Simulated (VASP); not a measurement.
Input of a VASP 6.6.1 run:

Contents of INCAR:

```
ALGO = Normal
EDIFF = 1E-6
ENCUT = 520
GGA = PS
ISIF = 2
ISMEAR = -1
ISPIN = 2
LASPH = T
LCHARG = F
LMAXMIX = 4
LORBIT = 11
LREAL = F
LWAVE = F
MAGMOM = 3 3 0
NBANDS = 21
NELM = 150
PREC = Accurate
SIGMA = 0.05
```

KPOINTS

```
k-points
0
Gamma
  14 14 14
```

POSCAR

```
Fe2Si
1.0
   -1.3199766081      1.3199766081      4.3616737609
    1.3199766081     -1.3199766081      4.3616737609
    1.3199766081      1.3199766081     -4.3616737609
Fe Si
2 1
Direct
    0.6603680000      0.6603680000      0.0000000000
    0.3396320000      0.3396320000      0.0000000000
    0.0000000000      0.0000000000      0.0000000000
```

Potentials or basis: VASP PAW PBE potentials, release 64 (Fe, Si).

Run with:

```console
$ cat potpaw_PBE.64/Fe/POTCAR potpaw_PBE.64/Si/POTCAR > POTCAR
$ mpirun -np 1 vasp_std > vasp.out
```

Estimate the pressure.

7.4 GPa.

Estimate the site moments.

Fe +1.12; Si -0.04 μB.

Stress tensor (GPa, compression positive):
```
7.68 0.00 0.00
0.00 7.68 0.00
0.00 0.00 6.98
```

Caveat: the cell stands under pressure; the PAW data sets were made with another functional, which shifts forces and pressure a little.

Timing: the PBEsol single point behind this (3 atoms in its input) took 11 min of wall time on one MPI rank of Intel Xeon 6975P-C (Granite Rapids). The host was shared with other jobs, which can slow a run.
